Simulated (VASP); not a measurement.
A run of VASP 6.6.1:

The input INCAR:

```
SYSTEM = CaF2
ALGO = Normal
EDIFF = 1E-6
ENCUT = 600
GGA = PE
GGA_COMPAT = .FALSE.
ISIF = 2
ISMEAR = 0
LASPH = .TRUE.
LCHARG = .FALSE.
LREAL = .FALSE.
LWAVE = .FALSE.
NBANDS = 19
NELM = 120
PREC = Accurate
SIGMA = 0.05
```

The input KPOINTS:

```
k-points
0
G
  6 6 8
  0 0 0
```

The input POSCAR:

```
CaF2
1.0
    3.7495730000     -0.0374957300      0.0000000000
   -0.0374957300      3.7495730000      0.0000000000
    0.0000000000      0.0000000000      3.0228940000
Ca F
1 2
Direct
    0.0000000000      0.0000000000      0.5000000000
    0.0000000000      0.5000000000      0.0000000000
    0.5000000000      0.0000000000      0.0000000000
```

Potentials or basis: VASP PAW PBE potentials, release 64 (Ca_sv, F).

Run with:

```sh
$ cat potpaw_PBE.64/Ca_sv/POTCAR potpaw_PBE.64/F/POTCAR > POTCAR
$ mpirun -np 1 vasp_std > vasp.out
```

Hardware: 1 thread of Intel Xeon 8259CL (shared host).

Question: Estimate the wall time of this run.

Answer: Run time: 47 s on 1 thread of Intel Xeon 8259CL, on a shared host, peak memory 0.2 GiB. Counts: scf iterations 13, k points 65.
